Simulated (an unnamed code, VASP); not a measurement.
**AgCl in VASP and in the unnamed code**

```xyz
4
Lattice="1.8896 -5.6122 0.0000 1.8896 5.6122 0.0000 0.0000 0.0000 3.9240" Properties=species:S:1:pos:R:3 pbc="T T T"
Ag    1.8896    1.1611    2.9430
Ag    1.8896   -1.1611    0.9810
Cl    1.8896   -4.1019    0.9810
Cl    1.8896    4.1019    2.9430
```

Change from the starting cell: equal xx and yy strain of +1 %, crystal datasets.

Alike in both runs: task electric field gradients; functional PBEsol; k mesh 9 × 9 × 8; occupations fermi-dirac, width 0.03 eV; no spin polarisation.

```csv
,VASP,unnamed code
version,VASP 6.6.1,unnamed code
potentials or method,"VASP PAW PBE potentials, release 64 (Ag, Cl), cutoff 520 eV","all-electron PAW with datasets made for the crystal, scalar-relativistic"
```

The unnamed code gave:

* pressure (GPa): -3.7
* traceless stress, the component that is largest in VASP (GPa): 0.77
* rms of the force components (eV/Å): 0.015
* size of Vzz on the site where it differs most (V/Å²): 48.5

Which values does VASP return?

Pressure (GPa): -3.8; traceless stress, the component that is largest in VASP (GPa): 0.80; rms of the force components (eV/Å): 0.017; size of Vzz on the site where it differs most (V/Å²): 51.9.

VASP's potentials were made for PBE, not for PBEsol. Atom by atom the forces differ by 0.002 eV/Å (rms over components). The unnamed code ran all-electron here, and VASP with PAW potentials.

Time and hardware:

|  | VASP | unnamed code |
| --- | --- | --- |
| wall time | not given | 31 s |
| run on | 1 core | 1 thread |
| processor | Intel Xeon Platinum 8259CL (Skylake/Cascade Lake) | Arm Neoverse V1 |
| launch command | `mpirun -np 1 vasp_std > vasp.out` | `dft run input.yaml --threads 1 --pin off --max-ram 6144MiB --backend cpu --events-out ev --progress --plain --runs-dir out` |

Each time is that of a single run on a host shared with other jobs, which can slow it. A time includes anything else that the run computed. The unnamed code was a development build. These times show the scale of the cost.
